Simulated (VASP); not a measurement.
# InGa3P4 (Cm) in VASP: single point with PBE

Aim: the single point of InGa3P4 with PBE.

Everything below comes from runs of VASP 6.6.1. Logs are shortened: lines on timing, memory, paths and dates and some standing lists are left out, and cuts for length are marked.

### 1 The cell of the first run

It takes space group Cm (No. 8, monoclinic). The conventional cell has a = 13.175 Å, b = 3.970 Å, c = 6.891 Å, α = 90.00°, β = 99.94°, γ = 90.00°. Within 3.2 Å of Ga (site symmetry m) lie 4 P at 2.39 to 2.43 Å. Ga (site symmetry m) has 4 P at 2.38 to 2.42 Å within 3.1 Å. Ga (site symmetry m) has 4 P at 2.36 to 2.40 Å within 3.1 Å. In (site symmetry m) has 4 P at 2.52 to 2.56 Å within 3.3 Å. Within 3.2 Å of P (site symmetry m) lie 3 Ga at 2.42 Å and 1 In at 2.56 Å. Within 3.2 Å of P (site symmetry m) lie 4 Ga at 2.40 to 2.43 Å. Within 3.2 Å of P (site symmetry m) lie 3 Ga at 2.39 Å and 1 In at 2.54 Å. P (site symmetry m) has 2 Ga at 2.36 to 2.38 Å and 2 In at 2.52 Å within 3.1 Å.

### 2 Single point, PBE

Contents of INCAR:

```
PREC = Accurate
ENCUT = 520
EDIFF = 1E-6
ISMEAR = -1
SIGMA = 0.02
LREAL = F
LASPH = T
NELM = 60
ALGO = Normal
ISIF = 2
LWAVE = F
LCHARG = F
GGA = PE
NBANDS = 46
```

Contents of KPOINTS:

```
regular mesh
0
Gamma
  6 6 4
```

Contents of POSCAR:

```
InGa3P4
1.0
    6.5876447552     -1.9848977165      0.0039976800
    6.5876447552      1.9848977165      0.0039976800
   -1.1936419022      0.0000000000      6.7865997091
Ga In P
3 1 4
Direct
   -0.0025250877     -0.0025250877     -0.0054953467
    0.5024503355      0.5024503355      0.5054987626
    0.2503987196      0.2503987196      0.7497604059
    0.7492570726      0.7492570726      0.2492460048
    0.5519001527      0.5519001527      0.1838260916
    0.0655003369      0.0655003369      0.6888134776
    0.8136863284      0.8136863284      0.9225017435
    0.3193321420      0.3193321420      0.4558488608
```

Potentials or basis: VASP PAW PBE potentials, release 64 (Ga_d, In_d, P).

Started as:

```
$ cat potpaw_PBE.64/Ga_d/POTCAR potpaw_PBE.64/In_d/POTCAR potpaw_PBE.64/P/POTCAR > POTCAR
$ mpirun -np 1 vasp_std > vasp.out
```

OUTCAR:

```text
PREC = Accurate
   ENCUT = 520
   EDIFF = 1E-6
   ISMEAR = -1
   LREAL = F
   LASPH = T
   NELM = 60
   ISIF = 2
   GGA = PE

 ion  position               nearest neighbor table
   1  0.997  0.997  0.995-   7 2.39   5 2.42   5 2.42   6 2.43
   2  0.502  0.502  0.505-   8 2.38   5 2.42   6 2.42   6 2.42
   3  0.250  0.250  0.750-   8 2.36   7 2.39   7 2.39   6 2.40
   4  0.749  0.749  0.249-   8 2.52   8 2.52   7 2.54   5 2.56
   5  0.552  0.552  0.184-   1 2.42   1 2.42   2 2.42   4 2.56
   6  0.066  0.066  0.689-   3 2.40   2 2.42   2 2.42   1 2.43
   7  0.814  0.814  0.923-   1 2.39   3 2.39   3 2.39   4 2.54
   8  0.319  0.319  0.456-   3 2.36   2 2.38   4 2.52   4 2.52

  LATTYP: Found a base centered monoclinic cell.
 ALAT       =    13.1752919364
 B/A-ratio  =     0.3013060699
 C/A-ratio  =     0.5230070366
 COS(beta)  =    -0.1726255847

  Lattice vectors:

 A1 = (   6.5876447552,  -1.9848977165,   0.0039976800)
 A2 = (   6.5876447552,   1.9848977165,   0.0039976800)
 A3 = (  -1.1936419022,   0.0000000000,   6.7865997091)

Analysis of symmetry for initial positions (statically):
=====================================================================
 Subroutine PRICEL returns:
 Original cell was already a primitive cell.

 Routine SETGRP: Setting up the symmetry group for a
 base centered monoclinic supercell.

 Subroutine GETGRP returns: Found  2 space group operations
 (whereof  2 operations were pure point group operations)
 out of a pool of  4 trial point group operations.

The static configuration has the point symmetry C_1h.

Analysis of symmetry for dynamics (positions and initial velocities):
=====================================================================
 Subroutine PRICEL returns:
 Original cell was already a primitive cell.

 Routine SETGRP: Setting up the symmetry group for a
 base centered monoclinic supercell.

 Subroutine GETGRP returns: Found  2 space group operations
 (whereof  2 operations were pure point group operations)
 out of a pool of  4 trial point group operations.

The dynamic configuration has the point symmetry C_1h.

 Subroutine INISYM returns: Found  2 space group operations
 (whereof  2 operations are pure point group operations),
 and found     1 'primitive' translations

----------------------------------------------------------------------------------------

                                     Primitive cell

  volume of cell :     177.4994

  direct lattice vectors                    reciprocal lattice vectors
     6.587644755 -1.984897716  0.003997680     0.075891560 -0.251902149  0.013347973
     6.587644755  1.984897716  0.003997680     0.075891560  0.251902149  0.013347973
    -1.193641902  0.000000000  6.786599709    -0.000089409  0.000000000  0.147333469

  length of vectors
     6.880181564  6.880181564  6.890770393     0.263424353  0.263424353  0.147333496

  position of ions in fractional coordinates (direct lattice)
     0.997474912  0.997474912  0.994504653
     0.502450336  0.502450336  0.505498763
     0.250398720  0.250398720  0.749760406
     0.749257073  0.749257073  0.249246005
     0.551900153  0.551900153  0.183826092
     0.065500337  0.065500337  0.688813478
     0.813686328  0.813686328  0.922501744
     0.319332142  0.319332142  0.455848861

  ion indices of the primitive-cell ions
   primitive index   ion index
                 1           1
                 2           2
                 3           3
                 4           4
                 5           5
                 6           6
                 7           7
                 8           8

----------------------------------------------------------------------------------------

 KPOINTS: regular mesh

Automatic generation of k-mesh.
 Grid dimensions read from file:
 generate k-points for:    6    6    4

 Generating k-lattice:

  Cartesian coordinates                     Fractional coordinates (reciprocal lattice)
     0.012648593 -0.041983691  0.002224662     0.166666667 -0.000000000 -0.000000000
     0.012648593  0.041983691  0.002224662    -0.000000000  0.166666667 -0.000000000
    -0.000022352  0.000000000  0.036833367     0.000000000  0.000000000  0.250000000

  Length of vectors
     0.043904059  0.043904059  0.036833374

  Shift w.r.t. Gamma in fractional coordinates (k-lattice)
     0.000000000  0.000000000  0.000000000

 Subroutine IBZKPT returns following result:
 ===========================================

 Found     47 irreducible k-points:

 Following reciprocal coordinates:
            Coordinates               Weight
  0.000000  0.000000  0.000000      1.000000
  0.166667 -0.000000  0.000000      4.000000
  0.333333 -0.000000 -0.000000      4.000000
  0.500000  0.000000 -0.000000      2.000000
  0.166667  0.166667  0.000000      2.000000
  0.333333  0.166667 -0.000000      4.000000
[... 16 lines left out ...]
 -0.333333  0.166667  0.250000      4.000000
 -0.166667  0.166667  0.250000      4.000000
 [... further k-points ...]
   k-points           NKPTS =     47   k-points in BZ     NKDIM =     47   number of bands    NBANDS=     46
   number of dos      NEDOS =    301   number of ions     NIONS =      8
   total plane-waves  NPLWV = 157464
   dimension x,y,z NGX =    54 NGY =   54 NGZ =   54
   dimension x,y,z NGXF=   108 NGYF=  108 NGZF=  108
   ions per type =               3   1   4
   NGX,Y,Z   is equivalent  to a cutoff of  13.05, 13.05, 13.03 a.u.
   NGXF,Y,Z  is equivalent  to a cutoff of  26.10, 26.10, 26.06 a.u.
 SYSTEM =  unknown system
   PREC   = accura    normal or accurate (medium, high low for compatibility)
   ISTART =      0    job   : 0-new  1-cont  2-samecut
   ICHARG =      2    charge: 1-file 2-atom 10-const
   ISPIN  =      1    spin polarized calculation?
   LNONCOLLINEAR =      F non collinear calculations
   LSORBIT =      F    spin-orbit coupling
   LASPH  =      T    aspherical Exc in radial PAW
   ENCUT  =  520.0 eV  38.22 Ry    6.18 a.u.  12.79 12.79 12.81*2*pi/ulx,y,z
   NELM   =     60;   NELMIN=  2; NELMDL= -5     # of ELM steps
   EDIFF  = 0.1E-05   stopping-criterion for ELM
   LREAL  =      F    real-space projection
   EDIFFG = 0.1E-04   stopping-criterion for IOM
   NSW    =      0    number of steps for IOM
   IBRION =     -1    ionic relax: 0-MD 1-quasi-New 2-CG
   NFREE  =      0    steps in history (QN), initial steepest desc. (CG)
   ISIF   =      2    stress and relaxation
   ISYM   =      2    0-nonsym 1-usesym 2-fastsym
   POTIM  = 0.5000    time-step for ionic-motion
   TEBEG  =    0.0;   TEEND  =   0.0 temperature during run
   PSTRESS=    0.0 pullay stress
   NELECT =      72.0000    total number of electrons
   NUPDOWN=      -1.0000    fix difference up-down
   EMIN   =  10.00;   EMAX   =-10.00  energy-range for DOS
   EFERMI =   0.00;   METHOD = LEGACY
   ISMEAR =    -1;   SIGMA  =   0.02  broadening in eV -4-tet -1-fermi 0-gaus
   EFERMI_NEDOS =   21; number of points for ismear=-14 and -15
   IALGO  =     38    algorithm
   IMIX   =      4    mixing-type and parameters
     AMIX     =   0.40;   BMIX     =  1.00
     AMIX_MAG =   1.60;   BMIX_MAG =  1.00
  volume/ion in A,a.u.               =      22.19       149.73
  Fermi-wavevector in a.u.,A,eV,Ry     =   1.211863  2.290088 19.981664  1.468611
  Thomas-Fermi vector in A             =   2.347365
   LORBIT       =      0    0 simple, 1 ext, 2 COOP (PROOUT), +10 PAW based schemes
   GGA     = PE    functional components
   LHFCALC =     F    Hartree Fock is set to
   AEXX    =    0.0000 exact exchange contribution
   IVDW    =     0    specifies the selected vdW correction
   LEPSILON=     F    determine dielectric tensor
   LRPA    =     F    only Hartree local field effects (RPA)
 non-spin polarized calculation
  energy-cutoff  :      520.00
  volume of cell :      177.50
 maximum number of plane-waves:      4827
 NGX is ok and might be reduce to    54
   NGX = 25   NGY = 25   NGZ = 25

 number of electron      71.9999994 magnetization

 Free energy of the ion-electron system (eV)
  ---------------------------------------------------
  ext. energy  EPLUGINS =         0.00000000
  ---------------------------------------------------
  free energy    TOTEN  =       -35.62714288 eV

  energy without entropy =      -35.62714288  energy(sigma->0) =      -35.62714288

 E-fermi :   5.0017     XC(G=0):  -9.5345

 val. band max:        4.5506293679   @ k =   0.0000   0.0000   0.0000
 cond. band min:       5.5352191268   @ k =   0.0000   0.0000   0.0000
 fundamental gap:      0.9845897589
 Fermi energy:         5.0016877939

 k-point     1 :       0.0000    0.0000    0.0000
  band No.  band energies     occupation
      1     -10.1238      2.00000
      2     -10.1104      2.00000
      3     -10.0837      2.00000
      4     -10.0529      2.00000
      5     -10.0528      2.00000
      6     -10.0252      2.00000
[... 38 lines left out ...]
     45       9.1700      0.00000
     46       9.2752      0.00000

 k-point     2 :       0.1667   -0.0000    0.0000
  band No.  band energies     occupation
      1     -10.1205      2.00000
      2     -10.1099      2.00000
      3     -10.0864      2.00000
      4     -10.0599      2.00000
      5     -10.0471      2.00000
      6     -10.0286      2.00000
[... 38 lines left out ...]
     45       9.0872      0.00000
     46       9.3003      0.00000

 k-point     3 :       0.3333   -0.0000   -0.0000
  band No.  band energies     occupation
      1     -10.1188      2.00000
      2     -10.1131      2.00000
      3     -10.0908      2.00000
      4     -10.0737      2.00000
      5     -10.0366      2.00000
      6     -10.0303      2.00000
[... 1018 lines left out ...]
     45       9.8889      0.00000
     46      10.2054      0.00000

 k-point    24 :      -0.1667    0.1667    0.2500
  band No.  band energies     occupation
      1     -10.1209      2.00000
      2     -10.1172      2.00000
      3     -10.0876      2.00000
      4     -10.0730      2.00000
      5     -10.0347      2.00000
      6     -10.0303      2.00000
[... 38 lines left out ...]
     45       9.6832      0.00000
     46      10.2166      0.00000

 [... further k-points ...]

------------------------ aborting loop because EDIFF is reached ----------------------------------------

  FORCE on cell =-STRESS in cart. coord.  units (eV):
  Direction    XX          YY          ZZ          XY          YZ          ZX
  --------------------------------------------------------------------------------------
  -------------------------------------------------------------------------------------
  Total       -0.0364626     -0.0259984     -0.0321038      0.0000000      0.0000000      0.0007600
  in kB       -0.3291252     -0.2346715     -0.2897809      0.0000000      0.0000000      0.0068598
  external PRESSURE =      -0.2845258 kB  Pullay stress =       0.0000000 kB

 VOLUME and BASIS-vectors are now :
 -----------------------------------------------------------------------------
  energy-cutoff  :      520.00
  volume of cell :      177.50
      direct lattice vectors                 reciprocal lattice vectors
     6.587644755 -1.984897716  0.003997680     0.075891560 -0.251902149  0.013347973
     6.587644755  1.984897716  0.003997680     0.075891560  0.251902149  0.013347973
    -1.193641902  0.000000000  6.786599709    -0.000089409  0.000000000  0.147333469

 POSITION                                       TOTAL-FORCE (eV/Angst)
 -----------------------------------------------------------------------------------
     11.95494      0.00000      6.75728        -0.002056      0.000000     -0.000142
      6.01654      0.00000      3.43464        -0.002801      0.000000     -0.000253
      2.40413      0.00000      5.09033         0.001493      0.000000     -0.001878
      9.57417      0.00000      1.69752         0.001986      0.000000      0.001522
      7.05202      0.00000      1.25197         0.002908      0.000000      0.000137
      0.04079      0.00000      4.67523         0.001615      0.000000      0.000358
      9.61942      0.00000      6.26716        -0.001068      0.000000      0.002456
      3.66317      0.00000      3.09622        -0.002077      0.000000     -0.002200
 -----------------------------------------------------------------------------------
    total drift:                               -0.000699      0.000000     -0.000023

  FREE ENERGIE OF THE ION-ELECTRON SYSTEM (eV)
  ---------------------------------------------------
  free  energy   TOTEN  =       -35.6271428782 eV

  energy  without entropy=      -35.6271428782  energy(sigma->0) =      -35.62714288
```

It took 9.2 min on 1 thread of Intel Xeon Platinum 8488C (Sapphire Rapids), shared host; peak memory 0.59 GiB.

Results:

| Property | Result |
| --- | --- |
| Free energy | -35.6271 eV |
| Pressure | 0.0 GPa |
| Largest force | 0.003 eV/Å |
| Band gap on the k mesh | 0.98 eV |

Forces in eV/Å, atoms in the order of the input:
```
Ga  -0.002  0.000  0.000
Ga  -0.003  0.000  0.000
Ga   0.001  0.000 -0.002
In   0.002  0.000  0.002
P    0.003  0.000  0.000
P    0.002  0.000  0.000
P   -0.001  0.000  0.002
P   -0.002  0.000 -0.002
```

Caveat: spin-orbit coupling is left out, which moves the levels of the heavy elements. A k mesh can miss the band edges.
